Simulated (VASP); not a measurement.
Set up this calculation in VASP 6.6.1, as the native input.

| Quantity | Value |
| --- | --- |
| Task | single point |
| Functional | PBEsol |
| Potentials or basis | VASP PAW PBE potentials, release 64 (Mo_sv) |
| Cutoff | 520 eV |
| k mesh | 24 × 24 × 14 |
| Occupations | gaussian, width 0.15 eV |
| Spin | no spin polarisation |
| Dipole correction | no |
| Further INCAR settings | ALGO = Fast; EDIFF = 1e-07; NBANDS = 21 |

The structure of Mo lies in POSCAR:

```
Mo
1.0
   -1.5646534271      1.5646534271      1.5646534271
    1.5646534271     -1.5646534271      1.5646534271
    3.1293068543      3.1293068543      0.0000000000
Mo
2
Direct
    0.0000000000      0.0000000000      0.0000000000
    0.5000000000      0.5000000000      0.5000000000
```

One way to write it, as run:

INCAR

```
ALGO = Fast
EDIFF = 1E-7
ENCUT = 520
GGA = PS
ISIF = 2
ISMEAR = 0
LASPH = T
LCHARG = F
LREAL = F
LWAVE = F
NBANDS = 21
NELM = 60
PREC = Accurate
SIGMA = 0.15
```

KPOINTS

```
k-points
0
Gamma
  24 24 14
```

Potentials or basis: VASP PAW PBE potentials, release 64 (Mo_sv).

Run with:

```bash
$ cat potpaw_PBE.64/Mo_sv/POTCAR > POTCAR
$ mpirun -np 1 vasp_std > vasp.out
```

Results of the run:

```
Pressure               : 0.6 GPa
Band gap on the k mesh : zero (bands 14 and 15 overlap by 3.03 eV)
```

Caveat: the PAW data sets were made with another functional, which shifts forces and pressure a little.

Wall time 6.2 min on 1 thread of Intel(R) Xeon(R) Platinum 8559C (Emerald Rapids), with other jobs on the host, peak memory 0.67 GiB.
